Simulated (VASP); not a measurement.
# Mn (P6_3/mmc) in VASP: further runs

Runs on Mn. Level: PBEsol. Tasks: single point, relaxation of cell and atoms.

Program: VASP 6.6.1. These are calculated values, not measurements. Logs are shortened: lines on timing, memory, paths and dates and some standing lists are left out, and cuts for length are marked.

## (1) The cell of the first run

The structure is hexagonal, space group P6_3/mmc (No. 194). The conventional cell has a = 2.451 Å, b = 2.451 Å, c = 3.965 Å, α = 90.00°, β = 90.00°, γ = 120.00°. Mn (site symmetry -6m2) has 12 Mn at 2.44 to 2.45 Å within 3.2 Å.

## (2) Single point, PBEsol

INCAR

```
SYSTEM = Mn
ALGO = Normal ; EDIFF = 1E-7
ENCUT = 520 ; GGA = PS
ISIF = 2 ; ISMEAR = 0
LASPH = .True. ; LCHARG = .False.
LREAL = .False. ; LWAVE = .False.
NBANDS = 20 ; NELM = 80
PREC = Accurate ; SIGMA = 0.1
```

KPOINTS

```
k-points
0
Gamma
  21 21 10
  0 0 0
```

POSCAR

```
Mn
1.0
    2.4514628600      0.0000000000      0.0000000000
   -1.2257314300      2.1230291132      0.0000000000
    0.0000000000      0.0000000000      3.9653255092
Mn
2
Direct
    0.6666666667      0.3333333333      0.7500000000
    0.3333333333      0.6666666667      0.2500000000
```

Potentials or basis: VASP PAW PBE potentials, release 64 (Mn_pv).

Launch:

```
cat potpaw_PBE.64/Mn_pv/POTCAR > POTCAR
mpirun -np 1 vasp_std > vasp.out
```

OUTCAR:

```text
SYSTEM = Mn
   EDIFF = 1E-7
   ENCUT = 520
   GGA = PS
   ISIF = 2
   ISMEAR = 0
   LASPH = .True.
   LREAL = .False.
   NELM = 80
   PREC = Accurate

 ion  position               nearest neighbor table
   1  0.667  0.333  0.750-   2 2.44   2 2.44   2 2.44   2 2.44   2 2.44   2 2.44
   2  0.333  0.667  0.250-   1 2.44   1 2.44   1 2.44   1 2.44   1 2.44   1 2.44

  LATTYP: Found a hexagonal cell.
 ALAT       =     2.4514628600
 C/A-ratio  =     1.6175344012

  Lattice vectors:

 A1 = (   2.4514628600,   0.0000000000,   0.0000000000)
 A2 = (  -1.2257314300,   2.1230291132,   0.0000000000)
 A3 = (   0.0000000000,   0.0000000000,   3.9653255092)

Analysis of symmetry for initial positions (statically):
=====================================================================
 Subroutine PRICEL returns:
 Original cell was already a primitive cell.

 Routine SETGRP: Setting up the symmetry group for a
 hexagonal supercell.

 Subroutine GETGRP returns: Found 24 space group operations
 (whereof 12 operations were pure point group operations)
 out of a pool of 24 trial point group operations.

The static configuration has the point symmetry D_3d.
 The point group associated with its full space group is D_6h.

Analysis of symmetry for dynamics (positions and initial velocities):
=====================================================================
 Subroutine PRICEL returns:
 Original cell was already a primitive cell.

 Routine SETGRP: Setting up the symmetry group for a
 hexagonal supercell.

 Subroutine GETGRP returns: Found 24 space group operations
 (whereof 12 operations were pure point group operations)
 out of a pool of 24 trial point group operations.

The dynamic configuration has the point symmetry D_3d.
 The point group associated with its full space group is D_6h.

 Subroutine INISYM returns: Found 24 space group operations
 (whereof 12 operations are pure point group operations),
 and found     1 'primitive' translations

----------------------------------------------------------------------------------------

                                     Primitive cell

  volume of cell :      20.6376

  direct lattice vectors                    reciprocal lattice vectors
     2.451462860  0.000000000  0.000000000     0.407919702  0.235512550  0.000000000
    -1.225731430  2.123029113  0.000000000     0.000000000  0.471025100  0.000000000
     0.000000000  0.000000000  3.965325509     0.000000000  0.000000000  0.252186106

  length of vectors
     2.451462860  2.451462860  3.965325509     0.471025100  0.471025100  0.252186106

  position of ions in fractional coordinates (direct lattice)
     0.666666667  0.333333333  0.750000000
     0.333333333  0.666666667  0.250000000

  ion indices of the primitive-cell ions
   primitive index   ion index
                 1           1
                 2           2

----------------------------------------------------------------------------------------

 KPOINTS: k-points

Automatic generation of k-mesh.
 Grid dimensions read from file:
 generate k-points for:   21   21   10

 Generating k-lattice:

  Cartesian coordinates                     Fractional coordinates (reciprocal lattice)
     0.019424748  0.011214883  0.000000000     0.047619048  0.000000000  0.000000000
     0.000000000  0.022429767  0.000000000     0.000000000  0.047619048  0.000000000
     0.000000000  0.000000000  0.025218611     0.000000000  0.000000000  0.100000000

  Length of vectors
     0.022429767  0.022429767  0.025218611

  Shift w.r.t. Gamma in fractional coordinates (k-lattice)
     0.000000000  0.000000000  0.000000000

 Subroutine IBZKPT returns following result:
 ===========================================

 Found    288 irreducible k-points:

 Following reciprocal coordinates:
            Coordinates               Weight
  0.000000  0.000000  0.000000      1.000000
  0.047619 -0.000000  0.000000      6.000000
  0.095238  0.000000  0.000000      6.000000
  0.142857 -0.000000  0.000000      6.000000
  0.190476  0.000000  0.000000      6.000000
  0.238095  0.000000  0.000000      6.000000
[... 16 lines left out ...]
  0.142857  0.095238  0.000000     12.000000
  0.190476  0.095238  0.000000     12.000000
 [... further k-points ...]
   k-points           NKPTS =    288   k-points in BZ     NKDIM =    288   number of bands    NBANDS=     20
   number of dos      NEDOS =    301   number of ions     NIONS =      2
   total plane-waves  NPLWV =   9720
   dimension x,y,z NGX =    18 NGY =   18 NGZ =   30
   dimension x,y,z NGXF=    36 NGYF=   36 NGZF=   60
   ions per type =               2
   NGX,Y,Z   is equivalent  to a cutoff of  12.21, 12.21, 12.58 a.u.
   NGXF,Y,Z  is equivalent  to a cutoff of  24.41, 24.41, 25.15 a.u.
 SYSTEM =  Mn
   PREC   = accura    normal or accurate (medium, high low for compatibility)
   ISTART =      0    job   : 0-new  1-cont  2-samecut
   ICHARG =      2    charge: 1-file 2-atom 10-const
   ISPIN  =      1    spin polarized calculation?
   LNONCOLLINEAR =      F non collinear calculations
   LSORBIT =      F    spin-orbit coupling
   LASPH  =      T    aspherical Exc in radial PAW
   ENCUT  =  520.0 eV  38.22 Ry    6.18 a.u.   4.56  4.56  7.37*2*pi/ulx,y,z
   NELM   =     80;   NELMIN=  2; NELMDL= -5     # of ELM steps
   EDIFF  = 0.1E-06   stopping-criterion for ELM
   LREAL  =      F    real-space projection
   EDIFFG = 0.1E-05   stopping-criterion for IOM
   NSW    =      0    number of steps for IOM
   IBRION =     -1    ionic relax: 0-MD 1-quasi-New 2-CG
   NFREE  =      0    steps in history (QN), initial steepest desc. (CG)
   ISIF   =      2    stress and relaxation
   ISYM   =      2    0-nonsym 1-usesym 2-fastsym
   POTIM  = 0.5000    time-step for ionic-motion
   TEBEG  =    0.0;   TEEND  =   0.0 temperature during run
   PSTRESS=    0.0 pullay stress
   NELECT =      26.0000    total number of electrons
   NUPDOWN=      -1.0000    fix difference up-down
   EMIN   =  10.00;   EMAX   =-10.00  energy-range for DOS
   EFERMI =   0.00;   METHOD = LEGACY
   ISMEAR =     0;   SIGMA  =   0.10  broadening in eV -4-tet -1-fermi 0-gaus
   EFERMI_NEDOS =   21; number of points for ismear=-14 and -15
   IALGO  =     38    algorithm
   IMIX   =      4    mixing-type and parameters
     AMIX     =   0.40;   BMIX     =  1.00
     AMIX_MAG =   1.60;   BMIX_MAG =  1.00
  volume/ion in A,a.u.               =      10.32        69.63
  Fermi-wavevector in a.u.,A,eV,Ry     =   1.768123  3.341269 42.535355  3.126260
  Thomas-Fermi vector in A             =   2.835373
   LORBIT       =      0    0 simple, 1 ext, 2 COOP (PROOUT), +10 PAW based schemes
   GGA     = PS    functional components
   LHFCALC =     F    Hartree Fock is set to
   AEXX    =    0.0000 exact exchange contribution
   IVDW    =     0    specifies the selected vdW correction
   LEPSILON=     F    determine dielectric tensor
   LRPA    =     F    only Hartree local field effects (RPA)
 non-spin polarized calculation
 Gauss-broadening in eV      SIGMA  =   0.10
  energy-cutoff  :      520.00
  volume of cell :       20.64
 maximum number of plane-waves:       574
   NGX =  9   NGY =  9   NGZ = 15

 number of electron      26.0000021 magnetization

 Free energy of the ion-electron system (eV)
  ---------------------------------------------------
  ext. energy  EPLUGINS =         0.00000000
  ---------------------------------------------------
  free energy    TOTEN  =       -19.42159247 eV

  energy without entropy =      -19.40728077  energy(sigma->0) =      -19.41443662

 E-fermi :  10.7772     XC(G=0): -14.4373

 val. band max:       10.7765869814   @ k =   0.4286   0.0952   0.2000
 cond. band min:      10.7819572622   @ k =   0.1429   0.0952   0.2000
 fundamental gap:      0.0053702808
 Fermi energy:        10.7772444144

 k-point     1 :       0.0000    0.0000    0.0000
  band No.  band energies     occupation
      1     -37.4148      2.00000
      2     -36.6489      2.00000
      3     -36.6489      2.00000
      4     -36.5292      2.00000
      5     -36.5292      2.00000
      6     -36.5194      2.00000
[... 12 lines left out ...]
     19      20.5384      0.00000
     20      31.8166      0.00000

 k-point     2 :       0.0476   -0.0000    0.0000
  band No.  band energies     occupation
      1     -37.4082      2.00000
      2     -36.6634      2.00000
      3     -36.6536      2.00000
      4     -36.5443      2.00000
      5     -36.5312      2.00000
      6     -36.5219      2.00000
[... 12 lines left out ...]
     19      20.5369      0.00000
     20      31.7044      0.00000

 k-point     3 :       0.0952    0.0000    0.0000
  band No.  band energies     occupation
      1     -37.3888      2.00000
      2     -36.7056      2.00000
      3     -36.6670      2.00000
      4     -36.5879      2.00000
      5     -36.5374      2.00000
      6     -36.5292      2.00000
[... 12 lines left out ...]
     19      20.5343      0.00000
     20      31.1752      0.00000

 k-point     4 :       0.1429   -0.0000    0.0000
  band No.  band energies     occupation
      1     -37.3575      2.00000
      2     -36.7719      2.00000
      3     -36.6877      2.00000
      4     -36.6554      2.00000
      5     -36.5475      2.00000
      6     -36.5416      2.00000
[... 12 lines left out ...]
     19      20.5355      0.00000
     20      29.9035      0.00000

 k-point     5 :       0.1905    0.0000    0.0000
  band No.  band energies     occupation
      1     -37.3158      2.00000
      2     -36.8568      2.00000
      3     -36.7397      2.00000
      4     -36.7133      2.00000
      5     -36.5609      2.00000
      6     -36.5592      2.00000
[... 12 lines left out ...]
     19      20.5457      0.00000
     20      28.1571      0.00000

 k-point     6 :       0.2381    0.0000    0.0000
  band No.  band energies     occupation
      1     -37.2659      2.00000
      2     -36.9529      2.00000
      3     -36.8327      2.00000
      4     -36.7416      2.00000
      5     -36.5820      2.00000
      6     -36.5764      2.00000
[... 12 lines left out ...]
     19      20.5602      0.00000
     20      26.3123      0.00000

 k-point     7 :       0.2857   -0.0000    0.0000
  band No.  band energies     occupation
      1     -37.2103      2.00000
      2     -37.0516      2.00000
      3     -36.9258      2.00000
      4     -36.7700      2.00000
      5     -36.6096      2.00000
      6     -36.5928      2.00000
[... 12 lines left out ...]
     19      20.5280      0.00000
     20      24.5904      0.00000
[... 277 lines left out ...]
 k-point    20 :       0.4286    0.0476    0.0000
  band No.  band energies     occupation
      1     -37.2914      2.00000
      2     -37.1449      2.00000
      3     -37.0286      2.00000
      4     -36.8461      2.00000
      5     -36.7213      2.00000
      6     -36.6439      2.00000
[... 12 lines left out ...]
     19      22.3102      0.00000
     20      23.2620      0.00000

 k-point    21 :       0.4762    0.0476    0.0000
  band No.  band energies     occupation
      1     -37.3059      2.00000
      2     -37.1575      2.00000
      3     -37.0132      2.00000
      4     -36.8504      2.00000
      5     -36.7326      2.00000
      6     -36.6466      2.00000
[... 12 lines left out ...]
     19      22.7875      0.00000
     20      23.4613      0.00000

 k-point    22 :       0.0952    0.0952    0.0000
  band No.  band energies     occupation
      1     -37.3393      2.00000
      2     -36.7965      2.00000
      3     -36.7395      2.00000
      4     -36.6567      2.00000
      5     -36.5624      2.00000
      6     -36.5492      2.00000
[... 12 lines left out ...]
     19      20.5445      0.00000
     20      29.6403      0.00000

 k-point    23 :       0.1429    0.0952    0.0000
  band No.  band energies     occupation
      1     -37.2985      2.00000
      2     -36.8686      2.00000
      3     -36.8094      2.00000
      4     -36.6939      2.00000
      5     -36.5819      2.00000
      6     -36.5668      2.00000
[... 12 lines left out ...]
     19      20.5721      0.00000
     20      28.1675      0.00000

 k-point    24 :       0.1905    0.0952    0.0000
  band No.  band energies     occupation
      1     -37.2497      2.00000
      2     -36.9557      2.00000
      3     -36.8839      2.00000
      4     -36.7343      2.00000
      5     -36.6024      2.00000
      6     -36.5897      2.00000
[... 12 lines left out ...]
     19      20.6197      0.00000
     20      26.3716      0.00000

 [... further k-points ...]

------------------------ aborting loop because EDIFF is reached ----------------------------------------

  FORCE on cell =-STRESS in cart. coord.  units (eV):
  Direction    XX          YY          ZZ          XY          YZ          ZX
  --------------------------------------------------------------------------------------
  -------------------------------------------------------------------------------------
  Total        0.0033430      0.0033430     -0.0262321      0.0000000      0.0000000      0.0000000
  in kB        0.2595299      0.2595299     -2.0364954      0.0000000      0.0000000      0.0000000
  external PRESSURE =      -0.5058119 kB  Pullay stress =       0.0000000 kB

 VOLUME and BASIS-vectors are now :
 -----------------------------------------------------------------------------
  energy-cutoff  :      520.00
  volume of cell :       20.64
      direct lattice vectors                 reciprocal lattice vectors
     2.451462860  0.000000000  0.000000000     0.407919702  0.235512550  0.000000000
    -1.225731430  2.123029113  0.000000000     0.000000000  0.471025100  0.000000000
     0.000000000  0.000000000  3.965325509     0.000000000  0.000000000  0.252186106

 POSITION                                       TOTAL-FORCE (eV/Angst)
 -----------------------------------------------------------------------------------
      1.22573      0.70768      2.97399        -0.000000      0.000000      0.000000
     -0.00000      1.41535      0.99133         0.000000     -0.000000      0.000000
 -----------------------------------------------------------------------------------
    total drift:                               -0.000000      0.000000     -0.000000

  FREE ENERGIE OF THE ION-ELECTRON SYSTEM (eV)
  ---------------------------------------------------
  free  energy   TOTEN  =       -19.4215924741 eV

  energy  without entropy=      -19.4072807685  energy(sigma->0) =      -19.41443662
```

Wall time 84 s (1 thread of Intel Xeon 6975P-C, shared host); peak memory 0.2 GiB.

Results:

```
Free energy            : -19.4216 eV
Pressure               : -0.1 GPa
Band gap on the k mesh : zero (band 13 reaches 11.98 eV, above the bottom of band 14 at 9.69 eV)
```

Stress tensor (GPa, compression positive):
```
 0.03  0.00  0.00
 0.00  0.03  0.00
 0.00  0.00 -0.20
```

Caveat: the PAW data sets were made with another functional, which shifts forces and pressure a little; the run has no spin polarisation. Spin polarisation is off, so any magnetic state and its effect on volume and gap are missing.

## (3) Relaxation of cell and atoms, PBEsol

INCAR

```
SYSTEM = Mn
PREC = Accurate
ENCUT = 600
EDIFF = 1E-6
ISMEAR = 0
SIGMA = 0.1
LREAL = .FALSE.
LASPH = .TRUE.
NELM = 100
ALGO = Fast
ISIF = 3
LWAVE = .FALSE.
LCHARG = .FALSE.
GGA = PS
IBRION = 2
NSW = 100
EDIFFG = -0.005
```

KPOINTS

```
Automatic mesh
0
G
  21 21 10
  0 0 0
```

POSCAR

```
Mn
1.0
    2.4512550581      0.0000000000      0.0000000000
   -1.2256275290      2.1228491514      0.0000000000
    0.0000000000      0.0000000000      3.9656879050
Mn
2
Direct
    0.6666666667      0.3333333333      0.7500000000
    0.3333333333      0.6666666667      0.2500000000
```

Potentials or basis: VASP PAW PBE potentials, release 64 (Mn_pv).

Launch:

```
cat potpaw_PBE.64/Mn_pv/POTCAR > POTCAR
mpirun -np 1 vasp_std > vasp.out
```

It took 5.2 min on 1 thread of Intel Xeon 6975P-C, shared host; peak memory 0.23 GiB.

The run converged. Its results:

```
Free energy                            : -19.4214 eV
Relaxed volume                         : 10.31 Å³/atom
Relaxed cell                           : a = 2.452 Å, b = 2.452 Å, c = 3.963 Å, α = 90.00°, β = 90.00°, γ = 120.00°
Space group after relaxing (to 0.05 Å) : P6_3/mmc (No. 194)
Energy gained by relaxing              : 0.0 meV/atom
Ionic steps                            : 10
Pressure after relaxing                : 0.0 GPa
Band gap on the k mesh                 : zero (band 13 reaches 11.99 eV, above the bottom of band 14 at 9.69 eV)
```

Stress tensor (GPa, compression positive):
```
-0.05  0.00  0.00
 0.00 -0.05  0.00
 0.00  0.00  0.06
```

Final structure:
```
Mn
1.0
     2.45167    0.00000    0.00000
    -1.22584    2.12321    0.00000
     0.00000    0.00000    3.96259
Mn
2
Direct
  0.66667 0.33333 0.75000
  0.33333 0.66667 0.25000
```

Levels at points of the mesh, in eV from the Fermi level:
| k point | band 10 | band 11 | band 12 | band 13 | band 14 | band 15 | band 16 | band 17 |
| --- | --- | --- | --- | --- | --- | --- | --- | --- |
| (0.00, 0.00, 0.00) | -1.01 | -1.01 | -0.50 | -0.50 | 0.04 | 0.04 | 0.81 | 1.71 |
| (0.00, 0.00, 0.50) | -1.61 | -1.09 | -1.09 | -1.09 | -1.09 | 1.27 | 1.27 | 1.27 |

Caveat: the PAW data sets were made with another functional, which shifts forces and pressure a little; the run has no spin polarisation. Spin polarisation is off, so any magnetic state and its effect on volume and gap are missing.

## (4) Single point, PBEsol, collinear spin, ferromagnetic start

This run uses another cell than the first one, of 10.75 Å³/atom, 1.042 times its volume.

INCAR

```
SYSTEM = Mn
PREC     = Accurate       ! precision mode
ENCUT    = 500            ! plane-wave cutoff, eV
EDIFF    = 1E-6           ! SCF threshold, eV
ISMEAR   = 0              ! smearing method
SIGMA    = 0.1            ! smearing width, eV
LREAL    = .FALSE.        ! projectors in reciprocal space
LASPH    = .TRUE.         ! aspherical terms in the spheres
NELM     = 200            ! most SCF steps
ALGO     = Normal         ! electronic algorithm
ISIF     = 2              ! what is computed and relaxed
LWAVE    = .FALSE.        ! write WAVECAR
LCHARG   = .TRUE.         ! write CHGCAR
ISPIN    = 2              ! spin polarisation
MAGMOM   = 4 4            ! initial moments
LORBIT   = 11             ! projections on sites
LMAXMIX  = 4              ! l up to which the mixer works
GGA      = PS             ! functional
LELF     = .TRUE.         ! ELF
LVHAR    = .TRUE.       
NBANDS   = 24             ! bands
GGA_COMPAT= .FALSE.
```

KPOINTS

```
regular mesh
0
G
  9 9 4
  0 0 0
```

POSCAR

```
Mn
1.0
    2.4836457705      0.0000000000      0.0000000000
   -1.2418228852      2.1509003313      0.0000000000
    0.0000000000      0.0000000000      4.0261950000
Mn
2
Direct
    0.6666666700      0.3333333300      0.7500000000
    0.3333333300      0.6666666700      0.2500000000
```

Launch:

```
cat potpaw_PBE.64/Mn_pv/POTCAR > POTCAR
mpirun -np 1 vasp_std > vasp.out
```

Run time: 34 s. Hardware: 1 thread of AMD EPYC 7R43 (Zen 3), shared host; peak memory 0.11 GiB.

It converged, with:

```
Free energy                                           : -19.3845 eV
Pressure                                              : -11.6 GPa
Band gap on the k mesh                                : zero (filled and empty bands overlap)
Net moment                                            : 0.00 μB per cell
Valence electrons inside the program's atomic spheres : Mn 11.99
```

Stress tensor (GPa, compression positive):
```
-11.50   0.00   0.00
  0.00 -11.50   0.00
  0.00   0.00 -11.94
```

Levels at points of the mesh, in eV from the Fermi level:
Spin up:
| k point | band 10 | band 11 | band 12 | band 13 | band 14 | band 15 | band 16 | band 17 |
| --- | --- | --- | --- | --- | --- | --- | --- | --- |
| (0.00, 0.00, 0.00) | -0.94 | -0.94 | -0.47 | -0.47 | 0.06 | 0.06 | 0.72 | 1.61 |
| (0.00, 0.00, 0.50) | -1.53 | -1.02 | -1.02 | -1.02 | -1.02 | 1.19 | 1.19 | 1.19 |
Spin down:
```csv
k point,band 11,band 12,band 13,band 14,band 15,band 16
"(0.00, 0.00, 0.00)",-0.94,-0.47,-0.47,0.06,0.06,0.72
"(0.00, 0.00, 0.50)",-1.02,-1.02,-1.02,-1.02,1.19,1.19
```

Caveat: the k points lie up to 0.39 Å⁻¹ apart; the starting moments collapsed, and a magnetic state may lie lower; the PAW data sets were made with another functional, which shifts forces and pressure a little.
